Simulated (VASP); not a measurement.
# WSe2 in VASP: notebook, part 2 of 2

VASP 6.6.1. The steps go on from the part before.

**6. Single point, PBE+D3(BJ)**

This run uses another cell than the first one.

The input, INCAR:

```
PREC = Accurate ; ENCUT = 400
EDIFF = 1E-6 ; ISMEAR = 0
SIGMA = 0.1 ; LREAL = F
LASPH = T ; NELM = 120
ALGO = Normal ; ISIF = 2
LWAVE = F ; LCHARG = F
LDIPOL = T ; IDIPOL = 3
DIPOL = 0.5 0.5 0.500 ; GGA = PE
IVDW = 12 ; NBANDS = 20
GGA_COMPAT = F ; NELMDL = -8
```

The input, KPOINTS:

```
Automatic mesh
0
Gamma
  15 15 1
```

The input, POSCAR:

```
WSe2
1.0
    3.3740000000      0.0000000000      0.0000000000
   -1.6870000000      2.9219697124      0.0000000000
    0.0000000000      0.0000000000     32.0000000000
W Se
1 2
Direct
    0.0000000000      0.0000000000      0.5000000000
    0.3333333333      0.6666666667      0.5562343750
    0.6666666667      0.3333333333      0.4437656250
```

Potentials or basis: VASP PAW PBE potentials, release 64 (W_sv, Se).

Started as:

```console
cat potpaw_PBE.64/W_sv/POTCAR potpaw_PBE.64/Se/POTCAR > POTCAR
mpirun -np 1 vasp_std > vasp.out
```

OUTCAR:

```text
PREC = Accurate
   ENCUT = 400
   EDIFF = 1E-6
   ISMEAR = 0
   LREAL = F
   LASPH = T
   NELM = 120
   ISIF = 2
   GGA = PE
   IVDW = 12
   NELMDL = -8
 IVDW          = 12

 ion  position               nearest neighbor table
   1  0.000  0.000  0.500-   2 2.65   3 2.65   3 2.65   2 2.65   3 2.65   2 2.65
   2  0.333  0.667  0.556-   1 2.65   1 2.65   1 2.65
   3  0.667  0.333  0.444-   1 2.65   1 2.65   1 2.65

  LATTYP: Found a hexagonal cell.
 ALAT       =     3.3740000000
 C/A-ratio  =     9.4842916420

  Lattice vectors:

 A1 = (   3.3740000000,   0.0000000000,   0.0000000000)
 A2 = (  -1.6870000000,   2.9219697124,   0.0000000000)
 A3 = (   0.0000000000,   0.0000000000,  32.0000000000)

Analysis of symmetry for initial positions (statically):
=====================================================================
 Subroutine PRICEL returns:
 Original cell was already a primitive cell.

 Routine SETGRP: Setting up the symmetry group for a
 hexagonal supercell.

 Subroutine GETGRP returns: Found 12 space group operations
 (whereof 12 operations were pure point group operations)
 out of a pool of 24 trial point group operations.

The static configuration has the point symmetry D_3d.

Analysis of symmetry for dynamics (positions and initial velocities):
=====================================================================
 Subroutine PRICEL returns:
 Original cell was already a primitive cell.

 Routine SETGRP: Setting up the symmetry group for a
 hexagonal supercell.

 Subroutine GETGRP returns: Found 12 space group operations
 (whereof 12 operations were pure point group operations)
 out of a pool of 24 trial point group operations.

The dynamic configuration has the point symmetry D_3d.

 Subroutine INISYM returns: Found 12 space group operations
 (whereof 12 operations are pure point group operations),
 and found     1 'primitive' translations

----------------------------------------------------------------------------------------

                                     Primitive cell

  volume of cell :     315.4792

  direct lattice vectors                    reciprocal lattice vectors
     3.374000000  0.000000000  0.000000000     0.296384114  0.171117448  0.000000000
    -1.687000000  2.921969712  0.000000000     0.000000000  0.342234896  0.000000000
     0.000000000  0.000000000 32.000000000     0.000000000  0.000000000  0.031250000

  length of vectors
     3.374000000  3.374000000 32.000000000     0.342234896  0.342234896  0.031250000

  position of ions in fractional coordinates (direct lattice)
     0.000000000  0.000000000  0.500000000
     0.333333333  0.666666667  0.556234375
     0.666666667  0.333333333  0.443765625

  ion indices of the primitive-cell ions
   primitive index   ion index
                 1           1
                 2           2
                 3           3

----------------------------------------------------------------------------------------

 KPOINTS: Automatic mesh

Automatic generation of k-mesh.
 Grid dimensions read from file:
 generate k-points for:   15   15    1
[... 23 lines left out ...]
  0.133333  0.000000  0.000000      6.000000
  0.200000 -0.000000  0.000000      6.000000
  0.266667  0.000000  0.000000      6.000000
  0.333333  0.000000  0.000000      6.000000
[... 16 lines left out ...]
  0.333333  0.200000  0.000000     12.000000
  0.400000  0.200000  0.000000      6.000000
 [... further k-points ...]
   k-points           NKPTS =     27   k-points in BZ     NKDIM =     27   number of bands    NBANDS=     20
   number of dos      NEDOS =    301   number of ions     NIONS =      3
   total plane-waves  NPLWV = 120960
   dimension x,y,z NGX =    24 NGY =   24 NGZ =  210
   dimension x,y,z NGXF=    48 NGYF=   48 NGZF=  420
   ions per type =               1   2
   NGX,Y,Z   is equivalent  to a cutoff of  11.83, 11.83, 10.91 a.u.
   NGXF,Y,Z  is equivalent  to a cutoff of  23.65, 23.65, 21.82 a.u.
 SYSTEM =  unknown system
   PREC   = accura    normal or accurate (medium, high low for compatibility)
   ISTART =      0    job   : 0-new  1-cont  2-samecut
   ICHARG =      2    charge: 1-file 2-atom 10-const
   ISPIN  =      1    spin polarized calculation?
   LNONCOLLINEAR =      F non collinear calculations
   LSORBIT =      F    spin-orbit coupling
   LASPH  =      T    aspherical Exc in radial PAW
   ENCUT  =  400.0 eV  29.40 Ry    5.42 a.u.   5.50  5.50 52.18*2*pi/ulx,y,z
   NELM   =    120;   NELMIN=  2; NELMDL= -8     # of ELM steps
   EDIFF  = 0.1E-05   stopping-criterion for ELM
   LREAL  =      F    real-space projection
   EDIFFG = 0.1E-04   stopping-criterion for IOM
   NSW    =      0    number of steps for IOM
   IBRION =     -1    ionic relax: 0-MD 1-quasi-New 2-CG
   NFREE  =      0    steps in history (QN), initial steepest desc. (CG)
   ISIF   =      2    stress and relaxation
   ISYM   =      2    0-nonsym 1-usesym 2-fastsym
   POTIM  = 0.5000    time-step for ionic-motion
   TEBEG  =    0.0;   TEEND  =   0.0 temperature during run
   PSTRESS=    0.0 pullay stress
   NELECT =      26.0000    total number of electrons
   NUPDOWN=      -1.0000    fix difference up-down
   EMIN   =  10.00;   EMAX   =-10.00  energy-range for DOS
   EFERMI =   0.00;   METHOD = LEGACY
   ISMEAR =     0;   SIGMA  =   0.10  broadening in eV -4-tet -1-fermi 0-gaus
   EFERMI_NEDOS =   21; number of points for ismear=-14 and -15
   IALGO  =     38    algorithm
   IMIX   =      4    mixing-type and parameters
     AMIX     =   0.40;   BMIX     =  1.00
     AMIX_MAG =   1.60;   BMIX_MAG =  1.00
  volume/ion in A,a.u.               =     105.16       709.65
  Fermi-wavevector in a.u.,A,eV,Ry     =   0.712430  1.346298  6.905731  0.507557
  Thomas-Fermi vector in A             =   1.799803
   LORBIT       =      0    0 simple, 1 ext, 2 COOP (PROOUT), +10 PAW based schemes
   GGA     = PE    functional components
   LHFCALC =     F    Hartree Fock is set to
   AEXX    =    0.0000 exact exchange contribution
   IVDW    =    12    specifies the selected vdW correction
   LEPSILON=     F    determine dielectric tensor
   LRPA    =     F    only Hartree local field effects (RPA)
 non-spin polarized calculation
 Gauss-broadening in eV      SIGMA  =   0.10
  energy-cutoff  :      400.00
  volume of cell :      315.48
 maximum number of plane-waves:      5865
 NGX is ok and might be reduce to    24
   NGX = 11   NGY = 11   NGZ =105

 dipolmoment           0.000000      0.000000      0.000000 electrons x Angstroem

 number of electron      26.0000003 magnetization

 dipolmoment           0.000000      0.000000     -0.000000 electrons x Angstroem

 Free energy of the ion-electron system (eV)
  ---------------------------------------------------
  ext. energy  EPLUGINS =         0.00000000
  ---------------------------------------------------
  free energy    TOTEN  =       -20.65066567 eV

  energy without entropy =      -20.64303061  energy(sigma->0) =      -20.64684814

 E-fermi :  -2.2868     XC(G=0):  -2.5443

 val. band max:       -2.3357993339   @ k =   0.3333   0.2667   0.0000
 cond. band min:      -2.2851221286   @ k =   0.2667   0.2667   0.0000
 fundamental gap:      0.0506772053
 Fermi energy:        -2.2868474805

 k-point     1 :       0.0000    0.0000    0.0000
  band No.  band energies     occupation
      1     -77.2811      2.00000
      2     -41.3867      2.00000
      3     -41.3867      2.00000
      4     -41.3591      2.00000
      5     -17.1097      2.00000
      6     -16.2863      2.00000
[... 541 lines left out ...]
     19       3.3029      0.00000
     20       5.0958      0.00000

 [... further k-points ...]

------------------------ aborting loop because EDIFF is reached ----------------------------------------

 vacuum level on the upper side and lower side of the slab       (xc-potential included)        -0.006        -0.006

 Edisp (eV)   -0.93550

 E8    (eV) :    -0.4446

  FORCE on cell =-STRESS in cart. coord.  units (eV):
  Direction    XX          YY          ZZ          XY          YZ          ZX
  --------------------------------------------------------------------------------------
  -------------------------------------------------------------------------------------
  Total      -4.54189    -4.54189    -5.43408    -0.00000     0.00000     0.00000
  in kB     -23.06622   -23.06622   -27.59725    -0.00000     0.00000     0.00000
  external pressure =      -24.58 kB  Pullay stress =        0.00 kB

 VOLUME and BASIS-vectors are now :
 -----------------------------------------------------------------------------
  energy-cutoff  :      400.00
  volume of cell :      315.48
      direct lattice vectors                 reciprocal lattice vectors
     3.374000000  0.000000000  0.000000000     0.296384114  0.171117448  0.000000000
    -1.687000000  2.921969712  0.000000000     0.000000000  0.342234896  0.000000000
     0.000000000  0.000000000 32.000000000     0.000000000  0.000000000  0.031250000

 POSITION                                       TOTAL-FORCE (eV/Angst)
 -----------------------------------------------------------------------------------
      0.00000      0.00000     16.00000         0.000000      0.000000      0.000000
     -0.00000      1.94798     17.79950        -0.000000      0.000000     -1.503548
      1.68700      0.97399     14.20050        -0.000000     -0.000000      1.503548
 -----------------------------------------------------------------------------------
    total drift:                                0.000000      0.000000     -0.000000

  FREE ENERGIE OF THE ION-ELECTRON SYSTEM (eV)
  ---------------------------------------------------
  free  energy   TOTEN  =       -21.5861627861 eV

  energy  without entropy=      -21.5785277270  energy(sigma->0) =      -21.58234526

 vacuum level on the upper side and lower side of the slab         2.141         2.141
```

stdout:

```text
POSCAR found type information on POSCAR W Se
 POSCAR found :  2 types and       3 ions
 scaLAPACK will be used
 LDA part: xc-table for (Slater+PW92), standard interpolation
 POSCAR, INCAR and KPOINTS ok, starting setup
 FFT: planning ... GRIDC
 FFT: planning ... GRID_SOFT
 FFT: planning ... GRID
 WAVECAR not read
 entering main loop
```

It took 2.6 min on 1 thread of Intel Xeon Platinum 8259CL at 2.50GHz (Skylake/Cascade Lake), shared host; peak memory 0.4 GiB.

What came out:

| Property | Result |
| --- | --- |
| Free energy | -21.5862 eV |
| Largest force | 1.504 eV/Å |
| Band gap on the k mesh | zero (bands 13 and 14 overlap by 0.42 eV) |
| Dispersion energy per atom | -0.312 eV |

Forces in eV/Å, atoms in the order of the input:
```
W    0.000  0.000  0.000
Se   0.000  0.000 -1.504
Se   0.000  0.000  1.504
```

Levels at points of the mesh, in eV from the Fermi level:
```csv
k point,band 9,band 10,band 11,band 12,band 13,band 14,band 15,band 16,band 17,band 18
"(0.00, 0.00, 0.00)",-2.89,-2.89,-1.21,-0.53,-0.53,0.17,0.17,2.94,2.94,3.39
```

Caveat: spin-orbit coupling is left out, which moves the levels of the heavy elements.

**7. The runs side by side**

| cell | gap on the mesh (eV) | largest force (eV/Å) |
| --- | --- | --- |
| a = 3.114, b = 3.114, c = 32.000 Å, angles 90.0, 90.0, 120.0°, 3 atoms, atomic positions A | none | 1.07 |
| a = 3.201, b = 3.201, c = 32.000 Å, angles 90.0, 90.0, 120.0°, 3 atoms, atomic positions B | none | 0.56 |
| a = 3.114, b = 3.114, c = 32.000 Å, angles 90.0, 90.0, 120.0°, 3 atoms, atomic positions C | none | 0.51 |
| a = 3.244, b = 3.244, c = 32.000 Å, angles 90.0, 90.0, 120.0°, 3 atoms, atomic positions D | none | 0.51 |
| a = 3.374, b = 3.374, c = 32.000 Å, angles 90.0, 90.0, 120.0°, 3 atoms, atomic positions B | none | 1.50 |

Alike in all rows: task single point; level PBE+D3(BJ); potentials or basis VASP PAW PBE potentials, release 64 (W_sv, Se); no spin polarisation; k mesh 15 × 15 × 1; cutoff (eV) 400; smearing gaussian 0.1 eV.

Caveats: spin-orbit coupling is left out, which moves the levels of the heavy elements.

Total energies depend on the potentials used, so only differences within one code and one set of settings carry meaning.

The gap in the log of VASP goes by the Fermi energy; the results here count the filled bands.